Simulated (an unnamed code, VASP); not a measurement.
## One calculation of Ba2CaOsI6, two programs

```
Ba Ca Os I
1.0
     0.00000    5.62259    5.62259
     5.62259    0.00000    5.62259
     5.62259    5.62259    0.00000
Ba Ca Os I
2 1 1 6
Direct
  0.25000 0.25000 0.25000
  0.75000 0.75000 0.75000
  0.50000 0.50000 0.50000
  0.00000 0.00000 0.00000
  0.76700 0.23300 0.23300
  0.23300 0.76700 0.23300
  0.23300 0.76700 0.76700
  0.76700 0.23300 0.76700
  0.23300 0.23300 0.76700
  0.76700 0.76700 0.23300
```

Alike in both runs: task single point; functional PBE; k mesh 4 × 4 × 4; occupations gaussian, width 0.0138 eV; no spin polarisation.

|  | VASP | unnamed code |
| --- | --- | --- |
| version | VASP 6.6.1 | unnamed code |
| potentials or method | VASP PAW PBE potentials, release 64 (Ba_sv, Ca_sv, Os, I) | PAW plane waves |
| plane-wave cutoff (eV) | 520 | 420 |
| valence electrons in the cell | 80 | 148 |

The unnamed code gave:

```
pressure (GPa)                     : 3.6
rms of the force components (eV/Å) : 0.404
```

**Question.** What did VASP give for the same quantities?

**Answer.** Pressure (GPa): 3.8; rms of the force components (eV/Å): 0.404.

Atom by atom the forces differ by 0.001 eV/Å (rms over components). VASP's potentials hold 80 valence electrons a cell and the unnamed code's 148, so a difference there can come from the potentials and not from the codes.

Spin-orbit coupling is off throughout.
